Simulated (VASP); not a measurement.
# Cu16O in VASP: single point with PBE+D3(BJ)

Aim: the single point of Cu16O with PBE+D3(BJ).

Program: VASP 6.6.1. These are calculated values, not measurements. Logs are shortened: lines on timing, memory, paths and dates and some standing lists are left out, and cuts for length are marked.

## 1. The cell of the first run

The cell holds a slab with vacuum, 17 atoms: a = 5.105 Å, b = 5.105 Å, c = 21.915 Å, α = 90.00°, β = 90.00°, γ = 90.00°.

## 2. Single point, PBE+D3(BJ)

Input file INCAR:

```
SYSTEM = Cu16O
ALGO = Normal ; EDIFF = 1E-6
ENCUT = 520 ; GGA = PE
GGA_COMPAT = .False. ; ISIF = 2
ISMEAR = 1 ; IVDW = 12
LASPH = .True. ; LCHARG = .True.
LELF = .True. ; LREAL = .False.
LVHAR = .True. ; LWAVE = .False.
NBANDS = 105 ; NELM = 120
NELMDL = -8 ; PREC = Accurate
SIGMA = 0.1
```

Input file KPOINTS:

```
k-points
0
Gamma
  2 2 1
  0 0 0
```

Input file POSCAR:

```
Cu16O
1.0
    5.1053109602      0.0000000000      0.0000000000
    0.0000000000      5.1053109602      0.0000000000
    0.0000000000      0.0000000000     21.9150000000
Cu O
16 1
Direct
    0.2500000000      0.2500000000      0.1140771200
    0.7500000000      0.2500000000      0.1140771200
    0.2500000000      0.7500000000      0.1140771200
    0.7500000000      0.7500000000      0.1140771200
    0.0000000000      0.0000000000      0.1964407900
    0.5000000000      0.0000000000      0.1964407900
    0.0000000000      0.5000000000      0.1964407900
    0.5000000000      0.5000000000      0.1964407900
    0.2499953700      0.2499989200      0.2738359400
    0.7500049900      0.2499738200      0.2769935800
    0.2499991000      0.7500151700      0.2769951700
    0.7500072300      0.7499771900      0.2802168600
   -0.0025075100     -0.0025412500      0.3586059400
    0.5025234700     -0.0025393600      0.3585820600
   -0.0024607400      0.5024870900      0.3585937500
    0.5025945300      0.5025331000      0.3585688000
    0.2501436400      0.2500234400      0.3949866000
```

Potentials or basis: VASP PAW PBE potentials, release 64 (Cu, O).

Command:

```
$ cat potpaw_PBE.64/Cu/POTCAR potpaw_PBE.64/O/POTCAR > POTCAR
$ mpirun -np 1 vasp_std > vasp.out
```

OUTCAR:

```text
SYSTEM = Cu16O
   EDIFF = 1E-6
   ENCUT = 520
   GGA = PE
   ISIF = 2
   ISMEAR = 1
   IVDW = 12
   LASPH = .True.
   LREAL = .False.
   NELM = 120
   NELMDL = -8
   PREC = Accurate
 IVDW          = 12

 ion  position               nearest neighbor table
   1  0.250  0.250  0.114-   5 2.55   6 2.55   7 2.55   8 2.55   2 2.55   3 2.55   3 2.55   2 2.55

   2  0.750  0.250  0.114-   5 2.55   6 2.55   7 2.55   8 2.55   1 2.55   4 2.55   4 2.55   1 2.55

   3  0.250  0.750  0.114-   5 2.55   6 2.55   7 2.55   8 2.55   1 2.55   4 2.55   1 2.55   4 2.55
[... 12 lines left out ...]
                            15 2.60  16 2.60  14 2.60  13 2.60
  10  0.750  0.250  0.277-   5 2.52   6 2.52   7 2.52   8 2.52  16 2.54  14 2.54  15 2.54  13 2.54
                             9 2.55  12 2.55   9 2.55  12 2.55
  11  0.250  0.750  0.277-   5 2.52   6 2.52   7 2.52   8 2.52  14 2.54  16 2.54  15 2.54  13 2.54
                             9 2.55  12 2.55  12 2.55   9 2.55
  12  0.750  0.750  0.280-  16 2.48  14 2.48  15 2.48  13 2.48  11 2.55  10 2.55  10 2.55  11 2.55
                             7 2.57   8 2.57   5 2.57   6 2.57
  13  0.997  0.997  0.359-  17 1.99  12 2.48  14 2.53  15 2.53  11 2.54  10 2.54  15 2.58  14 2.58
                             9 2.60
  14  0.503  0.997  0.359-  17 1.99  12 2.48  16 2.53  13 2.53  11 2.54  10 2.54  13 2.58  16 2.58
                             9 2.60
  15  0.998  0.502  0.359-  17 1.99  12 2.48  16 2.53  13 2.53  11 2.54  10 2.54  13 2.58  16 2.58
                             9 2.60
  16  0.503  0.503  0.359-  17 1.99  12 2.48  14 2.53  15 2.53  10 2.54  11 2.54  15 2.58  14 2.58
                             9 2.60
  17  0.250  0.250  0.395-  14 1.99  16 1.99  15 1.99  13 1.99

  LATTYP: Found a simple tetragonal cell.
 ALAT       =     5.1053109602
 C/A-ratio  =     4.2925886730

  Lattice vectors:

 A1 = (   5.1053109602,   0.0000000000,   0.0000000000)
 A2 = (   0.0000000000,   5.1053109602,   0.0000000000)
 A3 = (   0.0000000000,   0.0000000000,  21.9150000000)

Analysis of symmetry for initial positions (statically):
=====================================================================
 Subroutine PRICEL returns:
 Original cell was already a primitive cell.

 Routine SETGRP: Setting up the symmetry group for a
 simple tetragonal supercell.

 Subroutine GETGRP returns: Found  1 space group operations
 (whereof  1 operations were pure point group operations)
 out of a pool of 16 trial point group operations.

The static configuration has the point symmetry C_1 .

Analysis of symmetry for dynamics (positions and initial velocities):
=====================================================================
 Subroutine PRICEL returns:
 Original cell was already a primitive cell.

 Routine SETGRP: Setting up the symmetry group for a
 simple tetragonal supercell.

 Subroutine GETGRP returns: Found  1 space group operations
 (whereof  1 operations were pure point group operations)
 out of a pool of 16 trial point group operations.

The dynamic configuration has the point symmetry C_1 .

 Subroutine INISYM returns: Found  1 space group operations
 (whereof  1 operations are pure point group operations),
 and found     1 'primitive' translations

----------------------------------------------------------------------------------------

                                     Primitive cell

  volume of cell :     571.1969

  direct lattice vectors                    reciprocal lattice vectors
     5.105310960  0.000000000  0.000000000     0.195874455  0.000000000  0.000000000
     0.000000000  5.105310960  0.000000000     0.000000000  0.195874455  0.000000000
     0.000000000  0.000000000 21.915000000     0.000000000  0.000000000  0.045630846

  length of vectors
     5.105310960  5.105310960 21.915000000     0.195874455  0.195874455  0.045630846

  position of ions in fractional coordinates (direct lattice)
     0.250000000  0.250000000  0.114077120
     0.750000000  0.250000000  0.114077120
     0.250000000  0.750000000  0.114077120
     0.750000000  0.750000000  0.114077120
     0.000000000  0.000000000  0.196440790
     0.500000000  0.000000000  0.196440790
[... 9 lines left out ...]
     0.502594530  0.502533100  0.358568800
     0.250143640  0.250023440  0.394986600

  ion indices of the primitive-cell ions
   primitive index   ion index
                 1           1
                 2           2
                 3           3
                 4           4
                 5           5
                 6           6
[... 9 lines left out ...]
                16          16
                17          17

----------------------------------------------------------------------------------------

 KPOINTS: k-points

Automatic generation of k-mesh.
 Grid dimensions read from file:
 generate k-points for:    2    2    1

 Generating k-lattice:

  Cartesian coordinates                     Fractional coordinates (reciprocal lattice)
     0.097937227  0.000000000  0.000000000     0.500000000  0.000000000  0.000000000
     0.000000000  0.097937227  0.000000000     0.000000000  0.500000000  0.000000000
     0.000000000  0.000000000  0.045630846     0.000000000  0.000000000  1.000000000

  Length of vectors
     0.097937227  0.097937227  0.045630846

  Shift w.r.t. Gamma in fractional coordinates (k-lattice)
     0.000000000  0.000000000  0.000000000

 Subroutine IBZKPT returns following result:
 ===========================================

 Found      4 irreducible k-points:

 Following reciprocal coordinates:
            Coordinates               Weight
  0.000000  0.000000  0.000000      1.000000
  0.500000  0.000000  0.000000      1.000000
  0.000000  0.500000  0.000000      1.000000
  0.500000  0.500000  0.000000      1.000000
   k-points           NKPTS =      4   k-points in BZ     NKDIM =      4   number of bands    NBANDS=    105
   number of dos      NEDOS =    301   number of ions     NIONS =     17
   total plane-waves  NPLWV = 268800
   dimension x,y,z NGX =    40 NGY =   40 NGZ =  168
   dimension x,y,z NGXF=    80 NGYF=   80 NGZF=  336
   ions per type =              16   1
   NGX,Y,Z   is equivalent  to a cutoff of  13.03, 13.03, 12.74 a.u.
   NGXF,Y,Z  is equivalent  to a cutoff of  26.05, 26.05, 25.49 a.u.
 SYSTEM =  Cu16O
   PREC   = accura    normal or accurate (medium, high low for compatibility)
   ISTART =      0    job   : 0-new  1-cont  2-samecut
   ICHARG =      2    charge: 1-file 2-atom 10-const
   ISPIN  =      1    spin polarized calculation?
   LNONCOLLINEAR =      F non collinear calculations
   LSORBIT =      F    spin-orbit coupling
   LASPH  =      T    aspherical Exc in radial PAW
   ENCUT  =  520.0 eV  38.22 Ry    6.18 a.u.   9.49  9.49 40.75*2*pi/ulx,y,z
   NELM   =    120;   NELMIN=  2; NELMDL= -8     # of ELM steps
   EDIFF  = 0.1E-05   stopping-criterion for ELM
   LREAL  =      F    real-space projection
   EDIFFG = 0.1E-04   stopping-criterion for IOM
   NSW    =      0    number of steps for IOM
   IBRION =     -1    ionic relax: 0-MD 1-quasi-New 2-CG
   NFREE  =      0    steps in history (QN), initial steepest desc. (CG)
   ISIF   =      2    stress and relaxation
   ISYM   =      2    0-nonsym 1-usesym 2-fastsym
   POTIM  = 0.5000    time-step for ionic-motion
   TEBEG  =    0.0;   TEEND  =   0.0 temperature during run
   PSTRESS=    0.0 pullay stress
   NELECT =     182.0000    total number of electrons
   NUPDOWN=      -1.0000    fix difference up-down
   EMIN   =  10.00;   EMAX   =-10.00  energy-range for DOS
   EFERMI =   0.00;   METHOD = LEGACY
   ISMEAR =     1;   SIGMA  =   0.10  broadening in eV -4-tet -1-fermi 0-gaus
   EFERMI_NEDOS =   21; number of points for ismear=-14 and -15
   IALGO  =     38    algorithm
   IMIX   =      4    mixing-type and parameters
     AMIX     =   0.40;   BMIX     =  1.00
     AMIX_MAG =   1.60;   BMIX_MAG =  1.00
  volume/ion in A,a.u.               =      33.60       226.74
  Fermi-wavevector in a.u.,A,eV,Ry     =   1.118158  2.113013 17.011068  1.250278
  Thomas-Fermi vector in A             =   2.254787
   LORBIT       =      0    0 simple, 1 ext, 2 COOP (PROOUT), +10 PAW based schemes
   GGA     = PE    functional components
   LHFCALC =     F    Hartree Fock is set to
   AEXX    =    0.0000 exact exchange contribution
   IVDW    =    12    specifies the selected vdW correction
   LEPSILON=     F    determine dielectric tensor
   LRPA    =     F    only Hartree local field effects (RPA)
 non-spin polarized calculation
 Methfessel and Paxton  Order N= 1 SIGMA  =   0.10
  energy-cutoff  :      520.00
  volume of cell :      571.20
 maximum number of plane-waves:     15437
 NGX is ok and might be reduce to    40

 number of electron     181.9999766 magnetization

 Free energy of the ion-electron system (eV)
  ---------------------------------------------------
  ext. energy  EPLUGINS =         0.00000000
  ---------------------------------------------------
  free energy    TOTEN  =       -60.96850308 eV

  energy without entropy =      -60.94662720  energy(sigma->0) =      -60.96121112

 E-fermi :  -0.6330     XC(G=0):  -5.1346

 val. band max:       -0.6353037816   @ k =   0.0000   0.0000   0.0000
 cond. band min:      -0.5915445559   @ k =   0.0000   0.0000   0.0000
 fundamental gap:      0.0437592258
 Fermi energy:        -0.6329924685

 k-point     1 :       0.0000    0.0000    0.0000
  band No.  band energies     occupation
      1     -18.8282      2.00000
      2      -9.3191      2.00000
      3      -7.5115      2.00000
      4      -6.1548      2.00000
      5      -6.1546      2.00000
      6      -5.7296      2.00000
[... 413 lines left out ...]
    102       4.8106      0.00000
    103       4.8107      0.00000
 [bands above 103 left out]

------------------------ aborting loop because EDIFF is reached ----------------------------------------

 Edisp (eV)   -6.71514

 E8    (eV) :    -2.9872

  FORCE on cell =-STRESS in cart. coord.  units (eV):
  Direction    XX          YY          ZZ          XY          YZ          ZX
  --------------------------------------------------------------------------------------
  -------------------------------------------------------------------------------------
  Total      -7.56135    -7.56115    -0.17096    -0.00201     0.00019    -0.00476
  in kB     -21.20917   -21.20864    -0.47953    -0.00564     0.00052    -0.01336
  external pressure =      -14.30 kB  Pullay stress =        0.00 kB

 VOLUME and BASIS-vectors are now :
 -----------------------------------------------------------------------------
  energy-cutoff  :      520.00
  volume of cell :      571.20
      direct lattice vectors                 reciprocal lattice vectors
     5.105310960  0.000000000  0.000000000     0.195874455  0.000000000  0.000000000
     0.000000000  5.105310960  0.000000000     0.000000000  0.195874455  0.000000000
     0.000000000  0.000000000 21.915000000     0.000000000  0.000000000  0.045630846

 POSITION                                       TOTAL-FORCE (eV/Angst)
 -----------------------------------------------------------------------------------
      1.27633      1.27633      2.50000         0.000063      0.000020      0.082994
      3.82898      1.27633      2.50000        -0.000067      0.000012      0.117329
      1.27633      3.82898      2.50000         0.000067     -0.000021      0.117326
      3.82898      3.82898      2.50000        -0.000055     -0.000010      0.163127
      0.00000      0.00000      4.30500        -0.058908     -0.059073     -0.249262
      2.55266      0.00000      4.30500         0.058957     -0.059044     -0.249057
[... 9 lines left out ...]
      2.56590      2.56559      7.85804        -0.011727     -0.011518      0.033212
      1.27706      1.27645      8.65613        -0.002549     -0.000726     -0.097755
 -----------------------------------------------------------------------------------
    total drift:                                0.000000     -0.000054     -0.000453

  FREE ENERGIE OF THE ION-ELECTRON SYSTEM (eV)
  ---------------------------------------------------
  free  energy   TOTEN  =       -67.6836389045 eV

  energy  without entropy=      -67.6617630213  energy(sigma->0) =      -67.67634694
```

It took 24 min on 1 thread of Oxide Virtual Turin-like, shared host; peak memory 0.6 GiB.

Results:

```
Free energy                : -67.6836 eV
Largest force              : 0.263 eV/Å
Band gap on the k mesh     : zero (bands 91 and 92 overlap by 0.90 eV)
Dispersion energy per atom : -0.395 eV
```

Forces on the atoms (eV/Å):
```
Cu   0.000  0.000  0.083
Cu   0.000  0.000  0.117
Cu   0.000  0.000  0.117
Cu   0.000  0.000  0.163
Cu  -0.059 -0.059 -0.249
Cu   0.059 -0.059 -0.249
Cu  -0.059  0.059 -0.249
Cu   0.059  0.059 -0.249
Cu   0.000  0.000  0.104
Cu   0.001  0.000  0.123
Cu   0.000  0.000  0.123
Cu   0.001  0.001  0.137
Cu   0.012  0.012  0.031
Cu  -0.010  0.011  0.032
Cu   0.011 -0.011  0.031
Cu  -0.012 -0.012  0.033
O   -0.003 -0.001 -0.098
```

Caveat: the k points lie up to 0.62 Å⁻¹ apart, too coarse for converged energies and pressures of a metal; there is no dipole correction, which matters where the two faces differ.

The gap in the log of VASP goes by the Fermi energy; the results here count the filled bands.